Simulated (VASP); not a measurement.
# Si6Sn (Cmcm) in VASP: single point with PBE

Aim: the single point of Si6Sn with PBE.

Everything below comes from runs of VASP 6.6.1. Logs are shortened: lines on timing, memory, paths and dates and some standing lists are left out, and cuts for length are marked.

## 1. The cell of the first run

It takes space group Cmcm (No. 63, orthorhombic). Conventional cell: a = 3.894 Å, b = 11.110 Å, c = 12.929 Å, α = 90.00°, β = 90.00°, γ = 90.00°. Within 3.1 Å of Si (site symmetry m) lie 4 Si at 2.38 to 2.47 Å. Within 3.2 Å of Si (site symmetry m) lie 4 Si at 2.40 to 2.43 Å. Si (site symmetry m) has 4 Si at 2.40 to 2.47 Å and 2 Sn at 3.20 Å within 3.2 Å. Within 4.2 Å of Sn (site symmetry m2m) lie 18 Si at 3.20 to 4.15 Å and 2 Sn at 3.89 Å.

## 2. Single point, PBE (19.97 Å³/atom)

INCAR

```
PREC     = Accurate       # precision mode
ENCUT    = 520            # plane-wave cutoff, eV
EDIFF    = 1E-7           # SCF threshold, eV
ISMEAR   = 0              # smearing method
SIGMA    = 0.1            # smearing width, eV
LREAL    = False          # projectors in reciprocal space
LASPH    = True           # aspherical terms in the spheres
NELM     = 100            # most SCF steps
ALGO     = Normal         # electronic algorithm
ISIF     = 2              # what is computed and relaxed
LWAVE    = False          # write WAVECAR
LCHARG   = False          # write CHGCAR
GGA      = PE             # functional
NBANDS   = 51             # bands
```

KPOINTS

```
regular mesh
0
Gamma
  8 8 4
```

POSCAR

```
Si6Sn
1.0
    1.9468799192     -5.5550806094      0.0000000000
    1.9468799192      5.5550806094      0.0000000000
    0.0000000000      0.0000000000     12.9285018689
Si Sn
12 2
Direct
    0.4303926707      0.5696073293      0.1577998332
    0.4303926707      0.5696073293      0.3422001668
    0.9703235111      0.0296764889      0.9094366290
    0.0296764889      0.9703235111      0.0905633710
    0.7580233531      0.2419766469      0.9434939304
    0.2419766469      0.7580233531      0.0565060696
    0.5696073293      0.4303926707      0.6577998332
    0.5696073293      0.4303926707      0.8422001668
    0.0296764889      0.9703235111      0.4094366290
    0.9703235111      0.0296764889      0.5905633710
    0.7580233531      0.2419766469      0.5565060696
    0.2419766469      0.7580233531      0.4434939304
    0.2940555405      0.7059444595      0.7500000000
    0.7059444595      0.2940555405      0.2500000000
```

Potentials or basis: VASP PAW PBE potentials, release 64 (Si, Sn_d).

Command:

```console
cat potpaw_PBE.64/Si/POTCAR potpaw_PBE.64/Sn_d/POTCAR > POTCAR
mpirun -np 1 vasp_std > vasp.out
```

OUTCAR:

```text
PREC = Accurate
   ENCUT = 520
   EDIFF = 1E-7
   ISMEAR = 0
   LREAL = False
   LASPH = True
   NELM = 100
   ISIF = 2
   GGA = PE

 ion  position               nearest neighbor table
   1  0.430  0.570  0.158-   2 2.38   4 2.40   4 2.40   6 2.47  14 3.29  14 3.38  14 3.38
   2  0.430  0.570  0.342-   1 2.38   9 2.40   9 2.40  12 2.47  14 3.29  14 3.38  14 3.38
   3  0.970  0.030  0.909-   5 2.40   8 2.40   8 2.40   4 2.43  13 3.45  13 3.45
   4  0.030  0.970  0.091-   6 2.40   1 2.40   1 2.40   3 2.43  14 3.45  14 3.45
   5  0.758  0.242  0.943-   3 2.40   6 2.44   6 2.44   8 2.47  13 3.20  13 3.20
   6  0.242  0.758  0.057-   4 2.40   5 2.44   5 2.44   1 2.47  14 3.20  14 3.20
   7  0.570  0.430  0.658-   8 2.38  10 2.40  10 2.40  11 2.47  13 3.29  13 3.38  13 3.38
   8  0.570  0.430  0.842-   7 2.38   3 2.40   3 2.40   5 2.47  13 3.29  13 3.38  13 3.38
   9  0.030  0.970  0.409-  12 2.40   2 2.40   2 2.40  10 2.43  14 3.45  14 3.45
  10  0.970  0.030  0.591-  11 2.40   7 2.40   7 2.40   9 2.43  13 3.45  13 3.45
  11  0.758  0.242  0.557-  10 2.40  12 2.44  12 2.44   7 2.47  13 3.20  13 3.20
  12  0.242  0.758  0.443-   9 2.40  11 2.44  11 2.44   2 2.47  14 3.20  14 3.20
  13  0.294  0.706  0.750-   5 3.20  11 3.20   5 3.20  11 3.20   7 3.29   8 3.29   8 3.38   7 3.38
                             8 3.38   7 3.38   3 3.45  10 3.45   3 3.45  10 3.45
  14  0.706  0.294  0.250-   6 3.20  12 3.20   6 3.20  12 3.20   1 3.29   2 3.29   1 3.38   2 3.38
                             1 3.38   2 3.38   4 3.45   9 3.45   4 3.45   9 3.45

  LATTYP: Found a base centered orthorhombic cell.
 ALAT       =     3.8937598384
 B/A-ratio  =     2.8533247247
 C/A-ratio  =     3.3203131178

  Lattice vectors:

 A1 = (   1.9468799192,  -5.5550806094,   0.0000000000)
 A2 = (   1.9468799192,   5.5550806094,   0.0000000000)
 A3 = (   0.0000000000,   0.0000000000,  12.9285018689)

Analysis of symmetry for initial positions (statically):
=====================================================================
 Subroutine PRICEL returns:
 Original cell was already a primitive cell.

 Routine SETGRP: Setting up the symmetry group for a
 base centered orthorhombic supercell.

 Subroutine GETGRP returns: Found  8 space group operations
 (whereof  4 operations were pure point group operations)
 out of a pool of  8 trial point group operations.

The static configuration has the point symmetry C_2h.
 The point group associated with its full space group is D_2h.

Analysis of symmetry for dynamics (positions and initial velocities):
=====================================================================
 Subroutine PRICEL returns:
 Original cell was already a primitive cell.

 Routine SETGRP: Setting up the symmetry group for a
 base centered orthorhombic supercell.

 Subroutine GETGRP returns: Found  8 space group operations
 (whereof  4 operations were pure point group operations)
 out of a pool of  8 trial point group operations.

The dynamic configuration has the point symmetry C_2h.
 The point group associated with its full space group is D_2h.

 Subroutine INISYM returns: Found  8 space group operations
 (whereof  4 operations are pure point group operations),
 and found     1 'primitive' translations

----------------------------------------------------------------------------------------

                                     Primitive cell

  volume of cell :     279.6454

  direct lattice vectors                    reciprocal lattice vectors
     1.946879919 -5.555080609  0.000000000     0.256821181 -0.090007695  0.000000000
     1.946879919  5.555080609  0.000000000     0.256821181  0.090007695  0.000000000
     0.000000000  0.000000000 12.928501869     0.000000000  0.000000000  0.077348482

  length of vectors
     5.886362374  5.886362374 12.928501869     0.272136922  0.272136922  0.077348482

  position of ions in fractional coordinates (direct lattice)
     0.430392671  0.569607329  0.157799833
     0.430392671  0.569607329  0.342200167
     0.970323511  0.029676489  0.909436629
     0.029676489  0.970323511  0.090563371
     0.758023353  0.241976647  0.943493930
     0.241976647  0.758023353  0.056506070
     0.569607329  0.430392671  0.657799833
     0.569607329  0.430392671  0.842200167
     0.029676489  0.970323511  0.409436629
     0.970323511  0.029676489  0.590563371
     0.758023353  0.241976647  0.556506070
     0.241976647  0.758023353  0.443493930
     0.294055540  0.705944460  0.750000000
     0.705944460  0.294055540  0.250000000

[... 36 lines left out ...]
     0.000000000  0.000000000  0.000000000

 Subroutine IBZKPT returns following result:
 ===========================================

 Found     63 irreducible k-points:

 Following reciprocal coordinates:
            Coordinates               Weight
  0.000000  0.000000  0.000000      1.000000
  0.125000 -0.000000  0.000000      4.000000
  0.250000 -0.000000  0.000000      4.000000
  0.375000 -0.000000  0.000000      4.000000
  0.500000 -0.000000  0.000000      2.000000
  0.125000  0.125000  0.000000      2.000000
[... 16 lines left out ...]
  0.125000 -0.000000  0.250000      8.000000
  0.250000 -0.000000  0.250000      8.000000
 [... further k-points ...]
   k-points           NKPTS =     63   k-points in BZ     NKDIM =     63   number of bands    NBANDS=     51
   number of dos      NEDOS =    301   number of ions     NIONS =     14
   total plane-waves  NPLWV = 221184
   dimension x,y,z NGX =    48 NGY =   48 NGZ =   96
   dimension x,y,z NGXF=    96 NGYF=   96 NGZF=  192
   ions per type =              12   2
   NGX,Y,Z   is equivalent  to a cutoff of  13.56, 13.56, 12.34 a.u.
   NGXF,Y,Z  is equivalent  to a cutoff of  27.11, 27.11, 24.69 a.u.
 SYSTEM =  unknown system
   PREC   = accura    normal or accurate (medium, high low for compatibility)
   ISTART =      0    job   : 0-new  1-cont  2-samecut
   ICHARG =      2    charge: 1-file 2-atom 10-const
   ISPIN  =      1    spin polarized calculation?
   LNONCOLLINEAR =      F non collinear calculations
   LSORBIT =      F    spin-orbit coupling
   LASPH  =      T    aspherical Exc in radial PAW
   ENCUT  =  520.0 eV  38.22 Ry    6.18 a.u.  10.94 10.94 24.04*2*pi/ulx,y,z
   NELM   =    100;   NELMIN=  2; NELMDL= -5     # of ELM steps
   EDIFF  = 0.1E-06   stopping-criterion for ELM
   LREAL  =      F    real-space projection
   EDIFFG = 0.1E-05   stopping-criterion for IOM
   NSW    =      0    number of steps for IOM
   IBRION =     -1    ionic relax: 0-MD 1-quasi-New 2-CG
   NFREE  =      0    steps in history (QN), initial steepest desc. (CG)
   ISIF   =      2    stress and relaxation
   ISYM   =      2    0-nonsym 1-usesym 2-fastsym
   POTIM  = 0.5000    time-step for ionic-motion
   TEBEG  =    0.0;   TEEND  =   0.0 temperature during run
   PSTRESS=    0.0 pullay stress
   NELECT =      76.0000    total number of electrons
   NUPDOWN=      -1.0000    fix difference up-down
   EMIN   =  10.00;   EMAX   =-10.00  energy-range for DOS
   EFERMI =   0.00;   METHOD = LEGACY
   ISMEAR =     0;   SIGMA  =   0.10  broadening in eV -4-tet -1-fermi 0-gaus
   EFERMI_NEDOS =   21; number of points for ismear=-14 and -15
   IALGO  =     38    algorithm
   IMIX   =      4    mixing-type and parameters
     AMIX     =   0.40;   BMIX     =  1.00
     AMIX_MAG =   1.60;   BMIX_MAG =  1.00
  volume/ion in A,a.u.               =      19.97       134.80
  Fermi-wavevector in a.u.,A,eV,Ry     =   1.060417  2.003898 15.299544  1.124485
  Thomas-Fermi vector in A             =   2.195798
   LORBIT       =      0    0 simple, 1 ext, 2 COOP (PROOUT), +10 PAW based schemes
   GGA     = PE    functional components
   LHFCALC =     F    Hartree Fock is set to
   AEXX    =    0.0000 exact exchange contribution
   IVDW    =     0    specifies the selected vdW correction
   LEPSILON=     F    determine dielectric tensor
   LRPA    =     F    only Hartree local field effects (RPA)
 non-spin polarized calculation
 Gauss-broadening in eV      SIGMA  =   0.10
  energy-cutoff  :      520.00
  volume of cell :      279.65
 maximum number of plane-waves:      7570
 NGX is ok and might be reduce to    48

 number of electron      76.0000016 magnetization

 Free energy of the ion-electron system (eV)
  ---------------------------------------------------
  ext. energy  EPLUGINS =         0.00000000
  ---------------------------------------------------
  free energy    TOTEN  =       -69.80624831 eV

  energy without entropy =      -69.77115076  energy(sigma->0) =      -69.78869954

 E-fermi :   7.2178     XC(G=0):  -9.9701

 val. band max:        7.2149160699   @ k =   0.1250  -0.0000   0.2500
 cond. band min:       7.2200129514   @ k =   0.0000   0.0000   0.2500
 fundamental gap:      0.0050968815
 Fermi energy:         7.2177803986

 k-point     1 :       0.0000    0.0000    0.0000
  band No.  band energies     occupation
      1     -14.5527      2.00000
      2     -14.5527      2.00000
      3     -14.5297      2.00000
      4     -14.5297      2.00000
      5     -14.5245      2.00000
      6     -14.5245      2.00000
[... 1261 lines left out ...]
     49      10.5406      0.00000
     50      10.8820      0.00000

 [... further k-points ...]

 [bands above 50 left out]

------------------------ aborting loop because EDIFF is reached ----------------------------------------

  FORCE on cell =-STRESS in cart. coord.  units (eV):
  Direction    XX          YY          ZZ          XY          YZ          ZX
  --------------------------------------------------------------------------------------
  -------------------------------------------------------------------------------------
  Total       -4.1037808     -4.1085394     -4.1260089      0.0000000      0.0000000      0.0000000
  in kB      -23.5118610    -23.5391246    -23.6392131      0.0000000      0.0000000      0.0000000
  external PRESSURE =     -23.5633996 kB  Pullay stress =       0.0000000 kB

 VOLUME and BASIS-vectors are now :
 -----------------------------------------------------------------------------
  energy-cutoff  :      520.00
  volume of cell :      279.65
      direct lattice vectors                 reciprocal lattice vectors
     1.946879919 -5.555080609  0.000000000     0.256821181 -0.090007695  0.000000000
     1.946879919  5.555080609  0.000000000     0.256821181  0.090007695  0.000000000
     0.000000000  0.000000000 12.928501869     0.000000000  0.000000000  0.077348482

 POSITION                                       TOTAL-FORCE (eV/Angst)
 -----------------------------------------------------------------------------------
      1.94688      0.77335      2.04012         0.000000     -0.005042      0.002254
      1.94688      0.77335      4.42414         0.000000     -0.005042     -0.002254
      1.94688     -5.22537     11.75765         0.000000     -0.003056     -0.002681
      1.94688      5.22537      1.17085         0.000000      0.003056      0.002681
      1.94688     -2.86668     12.19796         0.000000     -0.000141     -0.002784
      1.94688      2.86668      0.73054         0.000000      0.000141      0.002784
      1.94688     -0.77335      8.50437         0.000000      0.005042      0.002254
      1.94688     -0.77335     10.88839         0.000000      0.005042     -0.002254
      1.94688      5.22537      5.29340         0.000000      0.003056     -0.002681
      1.94688     -5.22537      7.63510         0.000000     -0.003056      0.002681
      1.94688     -2.86668      7.19479         0.000000     -0.000141      0.002784
      1.94688      2.86668      5.73371         0.000000      0.000141     -0.002784
      1.94688      2.28808      9.69638         0.000000     -0.004179      0.000000
      1.94688     -2.28808      3.23213         0.000000      0.004179     -0.000000
 -----------------------------------------------------------------------------------
    total drift:                                0.000000      0.000000     -0.000000

  FREE ENERGIE OF THE ION-ELECTRON SYSTEM (eV)
  ---------------------------------------------------
  free  energy   TOTEN  =       -69.8062483109 eV

  energy  without entropy=      -69.7711507632  energy(sigma->0) =      -69.78869954
```

It took 31 min on 1 thread of Intel Xeon 8259CL, shared host; peak memory 0.91 GiB.

What came out:

| Quantity | Value |
| --- | --- |
| Free energy | -69.8062 eV |
| Pressure | -2.4 GPa |
| Largest force | 0.006 eV/Å |
| Band gap on the k mesh | zero (bands 38 and 39 overlap by 0.91 eV) |

Forces on the atoms (eV/Å):
```
Si   0.000 -0.005  0.002
Si   0.000 -0.005 -0.002
Si   0.000 -0.003 -0.003
Si   0.000  0.003  0.003
Si   0.000  0.000 -0.003
Si   0.000  0.000  0.003
Si   0.000  0.005  0.002
Si   0.000  0.005 -0.002
Si   0.000  0.003 -0.003
Si   0.000 -0.003  0.003
Si   0.000  0.000  0.003
Si   0.000  0.000 -0.003
Sn   0.000 -0.004  0.000
Sn   0.000  0.004  0.000
```

Levels at points of the mesh, in eV from the Fermi level:
| k point | band 35 | band 36 | band 37 | band 38 | band 39 | band 40 | band 41 | band 42 |
| --- | --- | --- | --- | --- | --- | --- | --- | --- |
| (0.00, 0.00, 0.00) | -1.08 | -1.03 | -0.85 | -0.37 | 0.21 | 0.25 | 1.13 | 1.26 |
| (0.50, 0.00, 0.00) | -2.67 | -1.84 | -0.96 | -0.51 | -0.30 | -0.28 | 0.16 | 0.83 |
| (0.50, 0.50, 0.00) | -0.89 | -0.49 | -0.35 | -0.16 | 0.10 | 0.57 | 0.82 | 0.86 |
| (0.00, 0.00, 0.50) | -1.39 | -1.39 | -0.04 | -0.04 | 0.64 | 0.64 | 0.75 | 0.75 |
| (0.50, 0.00, 0.50) | -2.51 | -2.51 | -0.78 | -0.78 | -0.36 | -0.36 | 0.86 | 0.86 |
| (0.50, 0.50, 0.50) | -0.62 | -0.62 | -0.20 | -0.20 | -0.07 | -0.07 | 1.18 | 1.18 |

Caveat: spin-orbit coupling is left out, which moves the levels of the heavy elements.
